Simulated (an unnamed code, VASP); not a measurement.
**Two plane-wave programs on WS2**

```
W S
1.0
     3.16995    0.00000    0.00000
    -1.58497    2.74525    0.00000
     0.00000    0.00000   12.49107
W S
2 4
Cartesian
  0.0000 1.8302 3.1228
  1.5850 0.9151 9.3683
  1.5850 0.9151 4.6855
  1.5850 0.9151 1.5600
  0.0000 1.8302 10.9310
  0.0000 1.8302 7.8056
```

Alike in both runs: task single point; functional r2SCAN; k mesh 12 × 12 × 2; no spin polarisation.

```csv
,VASP,unnamed code
version,VASP 6.6.1,unnamed code
potentials or method,"VASP PAW PBE potentials, release 64 (W_sv, S)","plane waves, PAW"
plane-wave cutoff (eV),520,500
occupations,"gaussian, width 0.01 eV",fixed
valence electrons in the cell,52,52
```

|  | VASP | unnamed code | unnamed code less VASP |
| --- | --- | --- | --- |
| gap on the k mesh at the Fermi level (eV) | 1.17 | 1.16 | -0.012 |
| pressure (GPa) | 1.4 | 1.2 | -0.19 |
| traceless stress, the component that is largest in VASP (GPa) | -0.18 | -0.13 | +0.059 |
| rms of the force components (eV/Å) | 0.014 | 0.025 | +0.0106 |

VASP's potentials were made for PBE, not for r2SCAN. Atom by atom the forces differ by 0.011 eV/Å (rms over components).

Neither program's run includes spin-orbit coupling.

Cost of the runs:

- unnamed code: 6.3 s of wall time on 4 threads of an Arm Neoverse V1, started by `dft run input.yaml --threads 4 --pin off --max-ram 7372MiB --backend cpu --events-out ev --progress --plain --runs-dir out`.

Each time is that of a single run on a shared host, so it is rough. A run may also have computed things that aren't shown. The unnamed code was a development build. These times show the scale of the cost.
